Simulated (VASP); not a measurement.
# GaN (Cmcm) in VASP: relaxation of cell and atoms with PBE

Aim: the relaxation of cell and atoms of GaN with PBE.

All numbers are computed with VASP 6.6.1; they aren't measurements. Logs are shortened: lines on timing, memory, paths and dates and some standing lists are left out, and cuts for length are marked.

## 1. The cell of the first run

It takes space group Cmcm (No. 63, orthorhombic). The conventional cell has a = 3.390 Å, b = 9.650 Å, c = 3.501 Å, α = 90.00°, β = 90.00°, γ = 90.00°. Within 2.9 Å of Ga (site symmetry m2m) lie 5 N at 2.21 to 2.44 Å. Within 2.9 Å of N (site symmetry m2m) lie 5 Ga at 2.21 to 2.44 Å.

The cell was generated, and may not be a known phase.

## 2. Relaxation of cell and atoms, PBE

INCAR reads:

```
SYSTEM = GaN
ALGO = Normal
EDIFF = 1E-7
EDIFFG = -0.04
ENCUT = 1330
GGA = PE
GGA_COMPAT = .FALSE.
IBRION = 2
ISIF = 3
ISMEAR = 0
LASPH = .TRUE.
LCHARG = .FALSE.
LREAL = .FALSE.
LWAVE = .FALSE.
NELM = 120
NELMIN = 4
NSW = 90
PREC = Accurate
SIGMA = 0.1
```

KPOINTS reads:

```
k-points
0
G
  6 6 6
  0 0 0
```

POSCAR reads:

```
GaN
1.0
    1.6949948600     -4.8248743200      0.0000000000
    1.6949948600      4.8248743200      0.0000000000
    0.0000000000      0.0000000000      3.5006937100
Ga N
2 2
Direct
    0.6317607200      0.3682392800      0.7500000000
    0.3682392800      0.6317607200      0.2500000000
    0.8612899700      0.1387100300      0.7500000000
    0.1387100300      0.8612899700      0.2500000000
```

Potentials or basis: VASP PAW PBE potentials, release 64 (Ga_d, N_h).

Started as:

```
> cat potpaw_PBE.64/Ga_d/POTCAR potpaw_PBE.64/N_h/POTCAR > POTCAR
> mpirun -np 1 vasp_std > vasp.out
```

OUTCAR:

```text
SYSTEM = GaN
   EDIFF = 1E-7
   EDIFFG = -0.04
   ENCUT = 1330
   GGA = PE
   IBRION = 2
   ISIF = 3
   ISMEAR = 0
   LASPH = .TRUE.
   LREAL = .FALSE.
   NELM = 120
   NELMIN = 4
   NSW = 90
   PREC = Accurate

 ion  position               nearest neighbor table
   1  0.632  0.368  0.750-   3 2.21
   2  0.368  0.632  0.250-   4 2.21
   3  0.861  0.139  0.750-   1 2.21
   4  0.139  0.861  0.250-   2 2.21

  LATTYP: Found a base centered orthorhombic cell.
 ALAT       =     3.3899897200
 B/A-ratio  =     2.8465421541
 C/A-ratio  =     1.0326561433

  Lattice vectors:

 A1 = (   1.6949948600,  -4.8248743200,   0.0000000000)
 A2 = (   1.6949948600,   4.8248743200,   0.0000000000)
 A3 = (   0.0000000000,   0.0000000000,   3.5006937100)

Analysis of symmetry for initial positions (statically):
=====================================================================
 Subroutine PRICEL returns:
 Original cell was already a primitive cell.

 Routine SETGRP: Setting up the symmetry group for a
 base centered orthorhombic supercell.

 Subroutine GETGRP returns: Found  8 space group operations
 (whereof  4 operations were pure point group operations)
 out of a pool of  8 trial point group operations.

The static configuration has the point symmetry C_2h.
 The point group associated with its full space group is D_2h.

Analysis of symmetry for dynamics (positions and initial velocities):
=====================================================================
 Subroutine PRICEL returns:
 Original cell was already a primitive cell.

 Routine SETGRP: Setting up the symmetry group for a
 base centered orthorhombic supercell.

 Subroutine GETGRP returns: Found  8 space group operations
 (whereof  4 operations were pure point group operations)
 out of a pool of  8 trial point group operations.

The dynamic configuration has the point symmetry C_2h.
 The point group associated with its full space group is D_2h.

 Subroutine INISYM returns: Found  8 space group operations
 (whereof  4 operations are pure point group operations),
 and found     1 'primitive' translations

----------------------------------------------------------------------------------------

                                     Primitive cell

  volume of cell :      57.2583

  direct lattice vectors                    reciprocal lattice vectors
     1.694994860 -4.824874320  0.000000000     0.294986145 -0.103629642  0.000000000
     1.694994860  4.824874320  0.000000000     0.294986145  0.103629642  0.000000000
     0.000000000  0.000000000  3.500693710     0.000000000  0.000000000  0.285657668

  length of vectors
     5.113943662  5.113943662  3.500693710     0.312659445  0.312659445  0.285657668

  position of ions in fractional coordinates (direct lattice)
     0.631760720  0.368239280  0.750000000
     0.368239280  0.631760720  0.250000000
     0.861289970  0.138710030  0.750000000
     0.138710030  0.861289970  0.250000000

  ion indices of the primitive-cell ions
   primitive index   ion index
                 1           1
                 2           2
                 3           3
                 4           4

----------------------------------------------------------------------------------------

 KPOINTS: k-points

Automatic generation of k-mesh.
 Grid dimensions read from file:
 generate k-points for:    6    6    6

 Generating k-lattice:

  Cartesian coordinates                     Fractional coordinates (reciprocal lattice)
     0.049164358 -0.017271607  0.000000000     0.166666667  0.000000000  0.000000000
     0.049164358  0.017271607  0.000000000     0.000000000  0.166666667  0.000000000
     0.000000000  0.000000000  0.047609611     0.000000000  0.000000000  0.166666667

  Length of vectors
     0.052109908  0.052109908  0.047609611

  Shift w.r.t. Gamma in fractional coordinates (k-lattice)
     0.000000000  0.000000000  0.000000000

 Subroutine IBZKPT returns following result:
 ===========================================

 Found     52 irreducible k-points:

 Following reciprocal coordinates:
            Coordinates               Weight
  0.000000  0.000000  0.000000      1.000000
  0.166667  0.000000  0.000000      4.000000
  0.333333  0.000000  0.000000      4.000000
  0.500000  0.000000  0.000000      2.000000
  0.166667  0.166667  0.000000      2.000000
  0.333333  0.166667  0.000000      4.000000
[... 16 lines left out ...]
  0.333333  0.333333  0.166667      4.000000
  0.500000  0.333333  0.166667      8.000000
 [... further k-points ...]
   k-points           NKPTS =     52   k-points in BZ     NKDIM =     52   number of bands    NBANDS=     22
   number of dos      NEDOS =    301   number of ions     NIONS =      4
   total plane-waves  NPLWV = 172032
   dimension x,y,z NGX =    64 NGY =   64 NGZ =   42
   dimension x,y,z NGXF=   128 NGYF=  128 NGZF=   84
   ions per type =               2   2
   NGX,Y,Z   is equivalent  to a cutoff of  20.81, 20.81, 19.95 a.u.
   NGXF,Y,Z  is equivalent  to a cutoff of  41.61, 41.61, 39.89 a.u.
 SYSTEM =  GaN
   PREC   = accura    normal or accurate (medium, high low for compatibility)
   ISTART =      0    job   : 0-new  1-cont  2-samecut
   ICHARG =      2    charge: 1-file 2-atom 10-const
   ISPIN  =      1    spin polarized calculation?
   LNONCOLLINEAR =      F non collinear calculations
   LSORBIT =      F    spin-orbit coupling
   LASPH  =      T    aspherical Exc in radial PAW
   ENCUT  = 1330.0 eV  97.75 Ry    9.89 a.u.  15.21 15.21 10.41*2*pi/ulx,y,z
   NELM   =    120;   NELMIN=  4; NELMDL= -5     # of ELM steps
   EDIFF  = 0.1E-06   stopping-criterion for ELM
   LREAL  =      F    real-space projection
   EDIFFG = -.4E-01   stopping-criterion for IOM
   NSW    =     90    number of steps for IOM
   IBRION =      2    ionic relax: 0-MD 1-quasi-New 2-CG
   NFREE  =      1    steps in history (QN), initial steepest desc. (CG)
   ISIF   =      3    stress and relaxation
   ISYM   =      2    0-nonsym 1-usesym 2-fastsym
   POTIM  = 0.5000    time-step for ionic-motion
   TEBEG  =    0.0;   TEEND  =   0.0 temperature during run
   PSTRESS=    0.0 pullay stress
   NELECT =      36.0000    total number of electrons
   NUPDOWN=      -1.0000    fix difference up-down
   EMIN   =  10.00;   EMAX   =-10.00  energy-range for DOS
   EFERMI =   0.00;   METHOD = LEGACY
   ISMEAR =     0;   SIGMA  =   0.10  broadening in eV -4-tet -1-fermi 0-gaus
   EFERMI_NEDOS =   21; number of points for ismear=-14 and -15
   IALGO  =     38    algorithm
   IMIX   =      4    mixing-type and parameters
     AMIX     =   0.40;   BMIX     =  1.00
     AMIX_MAG =   1.60;   BMIX_MAG =  1.00
  volume/ion in A,a.u.               =      14.31        96.60
  Fermi-wavevector in a.u.,A,eV,Ry     =   1.402478  2.650300 26.761918  1.966946
  Thomas-Fermi vector in A             =   2.525236
   LORBIT       =      0    0 simple, 1 ext, 2 COOP (PROOUT), +10 PAW based schemes
   GGA     = PE    functional components
   LHFCALC =     F    Hartree Fock is set to
   AEXX    =    0.0000 exact exchange contribution
   IVDW    =     0    specifies the selected vdW correction
   LEPSILON=     F    determine dielectric tensor
   LRPA    =     F    only Hartree local field effects (RPA)
 conjugate gradient relaxation of ions
 non-spin polarized calculation
 Gauss-broadening in eV      SIGMA  =   0.10
  energy-cutoff  :     1330.00
  volume of cell :       57.26
 maximum number of plane-waves:      6328
 NGX is ok and might be reduce to    64

--------------------------------------- Ionic step        1  -------------------------------------------

 number of electron      36.0000000 magnetization

 Free energy of the ion-electron system (eV)
  ---------------------------------------------------
  ext. energy  EPLUGINS =         0.00000000
  ---------------------------------------------------
  free energy    TOTEN  =       -18.94542405 eV

  energy without entropy =      -18.93861611  energy(sigma->0) =      -18.94202008

------------------------ aborting loop because EDIFF is reached ----------------------------------------

  FORCE on cell =-STRESS in cart. coord.  units (eV):
  Direction    XX          YY          ZZ          XY          YZ          ZX
  --------------------------------------------------------------------------------------
  -------------------------------------------------------------------------------------
  Total      -11.0921550     -5.8292940    -10.6442355      0.0000000     -0.0000000      0.0000000
  in kB     -310.3759128   -163.1127998   -297.8424235      0.0000000     -0.0000000      0.0000000
  external PRESSURE =    -257.1103787 kB  Pullay stress =       0.0000000 kB
[... 95 lines left out ...]
  FREE ENERGIE OF THE ION-ELECTRON SYSTEM (eV)
  ---------------------------------------------------
  free  energy   TOTEN  =       -21.0374378624 eV

  energy  without entropy=      -21.0363001236  energy(sigma->0) =      -21.03686899

[... ionic steps 4 to 18 ...]

--------------------------------------- Ionic step       19  -------------------------------------------

 number of electron      36.0000001 magnetization

------------------------ aborting loop because EDIFF is reached ----------------------------------------

  FORCE on cell =-STRESS in cart. coord.  units (eV):
  Direction    XX          YY          ZZ          XY          YZ          ZX
  --------------------------------------------------------------------------------------
  -------------------------------------------------------------------------------------
  Total        0.1772792     -0.0013809      0.0910247      0.0000000     -0.0000000      0.0000000
  in kB        5.6799686     -0.0442433      2.9164005      0.0000000     -0.0000000      0.0000000
  external PRESSURE =       2.8507086 kB  Pullay stress =       0.0000000 kB
[... 61 lines left out ...]
  energy  without entropy=      -21.6632569199  energy(sigma->0) =      -21.66325694

--------------------------------------- Ionic step       21  -------------------------------------------

 number of electron      35.9999998 magnetization

 Free energy of the ion-electron system (eV)
  ---------------------------------------------------
  ext. energy  EPLUGINS =         0.00000000
  ---------------------------------------------------
  free energy    TOTEN  =       -21.66378406 eV

  energy without entropy =      -21.66378402  energy(sigma->0) =      -21.66378404

 E-fermi :   5.5737     XC(G=0): -11.0048

 val. band max:        5.2277901399   @ k =   0.0000   0.0000   0.5000
 cond. band min:       5.8816542535   @ k =   0.0000   0.0000   0.0000
 fundamental gap:      0.6538641137
 Fermi energy:         5.5736817685

 k-point     1 :       0.0000    0.0000    0.0000
  band No.  band energies     occupation
      1     -11.5757      2.00000
      2     -10.7981      2.00000
      3      -9.1721      2.00000
      4      -9.0699      2.00000
      5      -9.0221      2.00000
      6      -9.0177      2.00000
[... 574 lines left out ...]
      6      -9.0276      2.00000
[... 14 lines left out ...]
     21      11.0820      0.00000
     22      13.1647      0.00000

 [... further k-points ...]
[... 5 lines left out ...]
  --------------------------------------------------------------------------------------
  -------------------------------------------------------------------------------------
  Total        0.1040410      0.0169039      0.0597678      0.0000000      0.0000000      0.0000000
  in kB        3.3177334      0.5390447      1.9059170      0.0000000      0.0000000      0.0000000
  external PRESSURE =       1.9208984 kB  Pullay stress =       0.0000000 kB
[... 19 lines left out ...]
  FREE ENERGIE OF THE ION-ELECTRON SYSTEM (eV)
  ---------------------------------------------------
  free  energy   TOTEN  =       -21.6637840639 eV

  energy  without entropy=      -21.6637840217  energy(sigma->0) =      -21.66378404

 reached required accuracy - stopping structural energy minimisation
```

Run time: 38 min. Hardware: 1 thread of Intel Xeon 6975P-C (Granite Rapids), shared host; peak memory 0.64 GiB.

Results:

```yaml
Free_energy: -21.6638 eV
Relaxed_volume: 12.56 Å³/atom
Relaxed_cell: a = 6.098 Å, b = 6.098 Å, c = 2.917 Å, α = 90.00°, β = 90.00°, γ = 152.41°
Space_group_after_relaxing_to_0.1_Å: Cmcm (No. 63)
Energy_gained_by_relaxing: 679.6 meV/atom
Ionic_steps: 21
Pressure_after_relaxing: 0.2 GPa
Largest_force_after_relaxing: 0.034 eV/Å
Band_gap_on_the_k_mesh: 0.65 eV (least direct gap 1.83 eV)
```

Forces on the atoms (eV/Å):
```
Ga   0.000 -0.001  0.000
Ga   0.000  0.001  0.000
N    0.000  0.034  0.000
N    0.000 -0.034  0.000
```

The path:
```csv
step,energy change (eV),largest force (eV/Å),pressure (GPa),volume (Å³)
1,0.0000,1.7094,-25.71,57.26
2,-2.0619,1.1382,10.14,40.19
3,-2.0920,0.8160,2.93,41.58
4,-2.4006,0.3390,10.51,40.24
5,-2.4001,0.3399,11.10,40.18
6,-2.5283,0.6256,-3.23,43.95
7,-2.5297,0.6062,-2.04,43.56
8,-2.5972,0.4178,-0.39,44.06
9,-2.6466,0.3542,2.77,44.78
10,-2.6495,0.3414,3.96,45.01
11,-2.6870,0.3347,0.25,46.85
12,-2.6943,0.3380,-1.86,48.13
13,-2.7092,0.1379,-0.40,48.50
14,-2.7124,0.0786,0.68,48.75
15,-2.7150,0.0338,0.13,49.24
16,-2.7151,0.0414,-0.01,49.39
17,-2.7166,0.0601,-0.07,49.67
18,-2.7170,0.0935,-0.12,49.94
19,-2.7177,0.0421,0.29,50.01
20,-2.7178,0.0201,0.48,50.04
21,-2.7184,0.0341,0.19,50.24
```

Final structure:
```cif
data_structure
_symmetry_space_group_name_H-M 'P 1'
_symmetry_Int_Tables_number 1
_cell_length_a 6.0981
_cell_length_b 6.0981
_cell_length_c 2.9172
_cell_angle_alpha 90.000
_cell_angle_beta 90.000
_cell_angle_gamma 152.410
_cell_volume 50.24
loop_
_atom_site_label
_atom_site_type_symbol
_atom_site_fract_x
_atom_site_fract_y
_atom_site_fract_z
_atom_site_occupancy
Ga1 Ga 0.66165 0.33835 0.75000 1
Ga2 Ga 0.33835 0.66165 0.25000 1
N1 N 0.84472 0.15528 0.75000 1
N2 N 0.15528 0.84472 0.25000 1
```

Levels at points of the mesh, in eV from the valence-band top:
```csv
k point,band 15,band 16,band 17,band 18,band 19,band 20,band 21,band 22
"(0.00, 0.00, 0.00)",-2.27,-1.77,-1.19,-1.18,0.65,2.91,7.44,8.65
"(0.50, 0.00, 0.00)",-1.92,-1.70,-0.03,-0.01,3.31,5.07,6.82,7.19
"(0.50, 0.50, 0.00)",-2.33,-2.30,-1.23,-1.14,1.97,2.89,4.29,9.24
"(0.00, 0.00, 0.50)",-2.10,-2.10,0.00,0.00,4.85,4.85,6.35,6.35
"(0.50, 0.00, 0.50)",-4.54,-4.54,-2.58,-2.58,1.01,1.01,7.73,7.73
"(0.50, 0.50, 0.50)",-1.54,-1.54,0.00,0.00,3.50,3.50,7.41,7.41
```

Caveat: semilocal functionals underestimate gaps, and a narrow one can read as zero; a cell axis changed by over 15 % at a fixed basis, so the end point is rough. A k mesh can miss the band edges.
